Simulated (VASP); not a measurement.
Write the native input for VASP 6.6.1 that does the following.

| Item | Value |
| --- | --- |
| Task | single point |
| Functional | LDA |
| Potentials or basis | VASP PAW LDA potentials, release 64 (Mn_pv) |
| Cutoff | 520 eV |
| k mesh | 18 × 18 × 18 |
| Occupations | fermi-dirac, width 0.1 eV |
| Spin | no spin polarisation |
| Dipole correction | no |
| Further INCAR settings | ALGO = Normal; EDIFF = 1e-07; NBANDS = 12 |

The structure of Mn lies in POSCAR:

```
Mn
1.0
   -1.4157349851      1.4157349851      1.4157349851
    1.4157349851     -1.4157349851      1.4157349851
    1.4157349851      1.4157349851     -1.4157349851
Mn
1
Direct
    0.0000000000      0.0000000000      0.0000000000
```

This cell differs from its parent crystal: volume scaled by 1.12.

One way to write it, as run:

INCAR

```
PREC = Accurate ; ENCUT = 520
EDIFF = 1E-7 ; ISMEAR = -1
SIGMA = 0.1 ; LREAL = False
LASPH = True ; NELM = 100
ALGO = Normal ; ISIF = 2
LWAVE = False ; LCHARG = True
LELF = True ; LVHAR = True
NBANDS = 12
```

KPOINTS

```
Automatic mesh
0
Gamma
  18 18 18
```

Potentials or basis: VASP PAW LDA potentials, release 64 (Mn_pv).

Launch:

```console
$ cat potpaw_LDA.64/Mn_pv/POTCAR > POTCAR
$ mpirun -np 1 vasp_std > vasp.out
```

It gave:

```json
{"Pressure": "-28.5 GPa"}
```

Caveat: the run has no spin polarisation.

Wall time 39 s on 1 thread of AMD EPYC 7R13, on a shared host, peak memory 0.1 GiB.
